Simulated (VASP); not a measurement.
# Ta (Im-3m) in VASP: single point with r2SCAN

Aim: the single point of Ta with r2SCAN.

Program: VASP 6.6.1. These are calculated values, not measurements. Logs are shortened: lines on timing, memory, paths and dates and some standing lists are left out, and cuts for length are marked.

**1. The cell of the first run**

It takes space group Im-3m (No. 229, cubic). Conventional cell: a = 3.304 Å, b = 3.304 Å, c = 3.304 Å, α = 90.00°, β = 90.00°, γ = 90.00°. Ta (site symmetry m-3m) has 14 Ta at 2.86 to 3.30 Å within 3.8 Å.

**2. Single point, r2SCAN (18.04 Å³/atom)**

Contents of POSCAR:

```
Ta
1.0
   -1.6521559392      1.6521559392      1.6521559392
    1.6521559392     -1.6521559392      1.6521559392
    1.6521559392      1.6521559392     -1.6521559392
Ta
1
Direct
    0.0000000000      0.0000000000      0.0000000000
```

Contents of INCAR.step1:

```
SYSTEM = Ta
ALGO = Normal ; EDIFF = 1E-5
ENCUT = 550 ; GGA = PE
GGA_COMPAT = .FALSE. ; ISMEAR = 0
LASPH = .TRUE. ; LCHARG = .FALSE.
LREAL = .FALSE. ; LWAVE = .TRUE.
NBANDS = 12 ; NELM = 120
PREC = Accurate ; SIGMA = 0.05
```

Contents of INCAR.step2:

```
SYSTEM = Ta
ALGO = Normal ; EDIFF = 1E-6
ENCUT = 550 ; GGA_COMPAT = .FALSE.
ISIF = 2 ; ISMEAR = 0
ISTART = 1 ; LASPH = .TRUE.
LCHARG = .FALSE. ; LMIXTAU = .TRUE.
LREAL = .FALSE. ; LWAVE = .FALSE.
METAGGA = R2SCAN ; NBANDS = 12
NELM = 120 ; PREC = Accurate
SIGMA = 0.05
```

Contents of KPOINTS:

```
k-points
0
G
  18 18 18
  0 0 0
```

Potentials or basis: VASP PAW PBE potentials, release 64 (Ta_pv).

Run with:

```sh
> cat potpaw_PBE.64/Ta_pv/POTCAR > POTCAR
> cp INCAR.step1 INCAR
> mpirun -np 1 vasp_std > vasp.out
> cp INCAR.step2 INCAR
> mpirun -np 1 vasp_std > vasp.out
```

OUTCAR:

```text
SYSTEM = Ta
   EDIFF = 1E-6
   ENCUT = 550
   ISIF = 2
   ISMEAR = 0
   ISTART = 1
   LASPH = .TRUE.
   LREAL = .FALSE.
   METAGGA = R2SCAN
   NELM = 120
   PREC = Accurate

 ion  position               nearest neighbor table
   1  0.000  0.000  0.000-

  LATTYP: Found a body centered cubic cell.
 ALAT       =     3.3043118784

  Lattice vectors:

 A1 = (  -1.6521559392,   1.6521559392,   1.6521559392)
 A2 = (   1.6521559392,  -1.6521559392,   1.6521559392)
 A3 = (   1.6521559392,   1.6521559392,  -1.6521559392)

Analysis of symmetry for initial positions (statically):
=====================================================================
 Subroutine PRICEL returns:
 Original cell was already a primitive cell.

 Routine SETGRP: Setting up the symmetry group for a
 body centered cubic supercell.

 Subroutine GETGRP returns: Found 48 space group operations
 (whereof 48 operations were pure point group operations)
 out of a pool of 48 trial point group operations.

The static configuration has the point symmetry O_h .

Analysis of symmetry for dynamics (positions and initial velocities):
=====================================================================
 Subroutine PRICEL returns:
 Original cell was already a primitive cell.

 Routine SETGRP: Setting up the symmetry group for a
 body centered cubic supercell.

 Subroutine GETGRP returns: Found 48 space group operations
 (whereof 48 operations were pure point group operations)
 out of a pool of 48 trial point group operations.

The dynamic configuration has the point symmetry O_h .

 Subroutine INISYM returns: Found 48 space group operations
 (whereof 48 operations are pure point group operations),
 and found     1 'primitive' translations

----------------------------------------------------------------------------------------

                                     Primitive cell

  volume of cell :      18.0390

  direct lattice vectors                    reciprocal lattice vectors
    -1.652155939  1.652155939  1.652155939     0.000000000  0.302634871  0.302634871
     1.652155939 -1.652155939  1.652155939     0.302634871  0.000000000  0.302634871
     1.652155939  1.652155939 -1.652155939     0.302634871  0.302634871  0.000000000

  length of vectors
     2.861618029  2.861618029  2.861618029     0.427990339  0.427990339  0.427990339

  position of ions in fractional coordinates (direct lattice)
     0.000000000  0.000000000  0.000000000

  ion indices of the primitive-cell ions
   primitive index   ion index
                 1           1

----------------------------------------------------------------------------------------

 KPOINTS: k-points

Automatic generation of k-mesh.
 Grid dimensions read from file:
 generate k-points for:   18   18   18

 Generating k-lattice:

  Cartesian coordinates                     Fractional coordinates (reciprocal lattice)
     0.000000000  0.016813048  0.016813048     0.055555556  0.000000000  0.000000000
     0.016813048  0.000000000  0.016813048     0.000000000  0.055555556  0.000000000
     0.016813048  0.016813048  0.000000000     0.000000000  0.000000000  0.055555556

  Length of vectors
     0.023777241  0.023777241  0.023777241

  Shift w.r.t. Gamma in fractional coordinates (k-lattice)
     0.000000000  0.000000000  0.000000000

 Subroutine IBZKPT returns following result:
 ===========================================

 Found    195 irreducible k-points:

 Following reciprocal coordinates:
            Coordinates               Weight
  0.000000  0.000000  0.000000      1.000000
  0.055556  0.000000  0.000000     12.000000
  0.111111  0.000000  0.000000     12.000000
  0.166667  0.000000  0.000000     12.000000
  0.222222  0.000000  0.000000     12.000000
  0.277778  0.000000  0.000000     12.000000
[... 16 lines left out ...]
  0.333333  0.111111 -0.000000     48.000000
  0.388889  0.111111 -0.000000     48.000000
 [... further k-points ...]
   k-points           NKPTS =    195   k-points in BZ     NKDIM =    195   number of bands    NBANDS=     12
   number of dos      NEDOS =    301   number of ions     NIONS =      1
   total plane-waves  NPLWV =  13824
   dimension x,y,z NGX =    24 NGY =   24 NGZ =   24
   dimension x,y,z NGXF=    48 NGYF=   48 NGZF=   48
   ions per type =               1
   NGX,Y,Z   is equivalent  to a cutoff of  13.94, 13.94, 13.94 a.u.
   NGXF,Y,Z  is equivalent  to a cutoff of  27.89, 27.89, 27.89 a.u.
 SYSTEM =  Ta
   PREC   = accura    normal or accurate (medium, high low for compatibility)
   ISTART =      1    job   : 0-new  1-cont  2-samecut
   ICHARG =      0    charge: 1-file 2-atom 10-const
   ISPIN  =      1    spin polarized calculation?
   LNONCOLLINEAR =      F non collinear calculations
   LSORBIT =      F    spin-orbit coupling
   LASPH  =      T    aspherical Exc in radial PAW
   ENCUT  =  550.0 eV  40.42 Ry    6.36 a.u.   5.47  5.47  5.47*2*pi/ulx,y,z
   NELM   =    120;   NELMIN=  2; NELMDL=  0     # of ELM steps
   EDIFF  = 0.1E-05   stopping-criterion for ELM
   LREAL  =      F    real-space projection
   EDIFFG = 0.1E-04   stopping-criterion for IOM
   NSW    =      0    number of steps for IOM
   IBRION =     -1    ionic relax: 0-MD 1-quasi-New 2-CG
   NFREE  =      0    steps in history (QN), initial steepest desc. (CG)
   ISIF   =      2    stress and relaxation
   ISYM   =      2    0-nonsym 1-usesym 2-fastsym
   POTIM  = 0.5000    time-step for ionic-motion
   TEBEG  =    0.0;   TEEND  =   0.0 temperature during run
   PSTRESS=    0.0 pullay stress
   NELECT =      11.0000    total number of electrons
   NUPDOWN=      -1.0000    fix difference up-down
   EMIN   =  10.00;   EMAX   =-10.00  energy-range for DOS
   EFERMI =   0.00;   METHOD = LEGACY
   ISMEAR =     0;   SIGMA  =   0.05  broadening in eV -4-tet -1-fermi 0-gaus
   EFERMI_NEDOS =   21; number of points for ismear=-14 and -15
   IALGO  =     38    algorithm
   IMIX   =      4    mixing-type and parameters
     AMIX     =   0.40;   BMIX     =  1.00
     AMIX_MAG =   1.60;   BMIX_MAG =  1.00
  volume/ion in A,a.u.               =      18.04       121.73
  Fermi-wavevector in a.u.,A,eV,Ry     =   1.388251  2.623414 26.221707  1.927241
  Thomas-Fermi vector in A             =   2.512395
   LORBIT       =      0    0 simple, 1 ext, 2 COOP (PROOUT), +10 PAW based schemes
   METAGGA = R2SCAN    functional components
   LHFCALC =     F    Hartree Fock is set to
   AEXX    =    0.0000 exact exchange contribution
   IVDW    =     0    specifies the selected vdW correction
   LEPSILON=     F    determine dielectric tensor
   LRPA    =     F    only Hartree local field effects (RPA)
 non-spin polarized calculation
 Gauss-broadening in eV      SIGMA  =   0.05
  energy-cutoff  :      550.00
  volume of cell :       18.04
 maximum number of plane-waves:       543
 NGX is ok and might be reduce to    24

 number of electron      11.0000002 magnetization

 Free energy of the ion-electron system (eV)
  ---------------------------------------------------
  ext. energy  EPLUGINS =         0.00000000
  ---------------------------------------------------
  free energy    TOTEN  =       -48.58104820 eV

  energy without entropy =      -48.57990316  energy(sigma->0) =      -48.58047568

 E-fermi :   5.3116     XC(G=0): -13.7623

 val. band max:        5.3087610348   @ k =   0.3333   0.1111  -0.0000
 cond. band min:       5.3441573571   @ k =   0.1111   0.1111   0.0000
 fundamental gap:      0.0353963223
 Fermi energy:         5.3115789793

 k-point     1 :       0.0000    0.0000    0.0000
  band No.  band energies     occupation
      1     -28.9146      2.00000
      2     -28.9146      2.00000
      3     -28.9146      2.00000
      4      -3.0111      2.00000
      5       6.1545      0.00000
      6       6.1545      0.00000
      7       6.1545      0.00000
      8       9.6388      0.00000
      9       9.6388      0.00000
     10      17.4200      0.00000
     11      21.0822      0.00000
     12      21.0822      0.00000

 k-point     2 :       0.0556    0.0000    0.0000
  band No.  band energies     occupation
      1     -28.9551      2.00000
      2     -28.9269      2.00000
      3     -28.9149      2.00000
      4      -2.8668      2.00000
      5       6.0586      0.00000
      6       6.1257      0.00000
      7       6.2943      0.00000
      8       9.4805      0.00000
      9       9.6376      0.00000
     10      17.4200      0.00000
     11      21.2123      0.00000
     12      21.3361      0.00000

 k-point     3 :       0.1111    0.0000    0.0000
  band No.  band energies     occupation
      1     -29.0703      2.00000
      2     -28.9621      2.00000
      3     -28.9155      2.00000
      4      -2.4486      2.00000
      5       5.7948      0.00000
      6       6.0064      0.00000
      7       6.7094      0.00000
      8       9.1484      0.00000
      9       9.6428      0.00000
     10      17.4199      0.00000
     11      21.5363      0.00000
     12      22.0719      0.00000
[... 286 lines left out ...]
 k-point    23 :       0.3333    0.1111   -0.0000
  band No.  band energies     occupation
      1     -29.9842      2.00000
      2     -29.3006      2.00000
      3     -28.9749      2.00000
      4       1.0784      2.00000
      5       4.0074      2.00000
      6       5.3088      1.06353
      7       9.2648      0.00000
      8      10.5187      0.00000
      9      12.4773      0.00000
     10      17.4132      0.00000
     11      18.4301      0.00000
     12      19.7239      0.00000

 k-point    24 :       0.3889    0.1111   -0.0000
  band No.  band energies     occupation
      1     -30.0678      2.00000
      2     -29.3417      2.00000
      3     -28.9764      2.00000
      4       1.1638      2.00000
      5       3.8664      2.00000
      6       5.8726      0.00000
      7       9.3517      0.00000
      8      10.6973      0.00000
      9      13.4938      0.00000
     10      17.3392      0.00000
     11      17.5267      0.00000
     12      18.9355      0.00000

 [... further k-points ...]

------------------------ aborting loop because EDIFF is reached ----------------------------------------

  FORCE on cell =-STRESS in cart. coord.  units (eV):
  Direction    XX          YY          ZZ          XY          YZ          ZX
  --------------------------------------------------------------------------------------
  -------------------------------------------------------------------------------------
  Total        0.0688236      0.0688236      0.0688236     -0.0000000     -0.0000000     -0.0000000
  in kB        6.1127233      6.1127233      6.1127233     -0.0000000     -0.0000000     -0.0000000
  external PRESSURE =       6.1127233 kB  Pullay stress =       0.0000000 kB

 VOLUME and BASIS-vectors are now :
 -----------------------------------------------------------------------------
  energy-cutoff  :      550.00
  volume of cell :       18.04
      direct lattice vectors                 reciprocal lattice vectors
    -1.652155939  1.652155939  1.652155939     0.000000000  0.302634871  0.302634871
     1.652155939 -1.652155939  1.652155939     0.302634871  0.000000000  0.302634871
     1.652155939  1.652155939 -1.652155939     0.302634871  0.302634871  0.000000000

 POSITION                                       TOTAL-FORCE (eV/Angst)
 -----------------------------------------------------------------------------------
      0.00000      0.00000      0.00000        -0.000000      0.000000     -0.000000
 -----------------------------------------------------------------------------------
    total drift:                                0.000000      0.000000     -0.000000

  FREE ENERGIE OF THE ION-ELECTRON SYSTEM (eV)
  ---------------------------------------------------
  free  energy   TOTEN  =       -48.5810481988 eV

  energy  without entropy=      -48.5799031575  energy(sigma->0) =      -48.58047568
```

Wall time 80 s (1 thread of Intel Xeon 8481C, shared host); peak memory 0.18 GiB.

What came out:

| Item | Value |
| --- | --- |
| Free energy | -48.5810 eV |
| Pressure | 0.6 GPa |
| Band gap on the k mesh | zero (an odd number of electrons rules out a gap without spin polarisation) |

Caveat: the PAW data sets were made with another functional, which shifts forces and pressure a little; spin-orbit coupling is left out, which moves the levels of the heavy elements.

The gap in the log of VASP goes by the Fermi energy; the results here count the filled bands.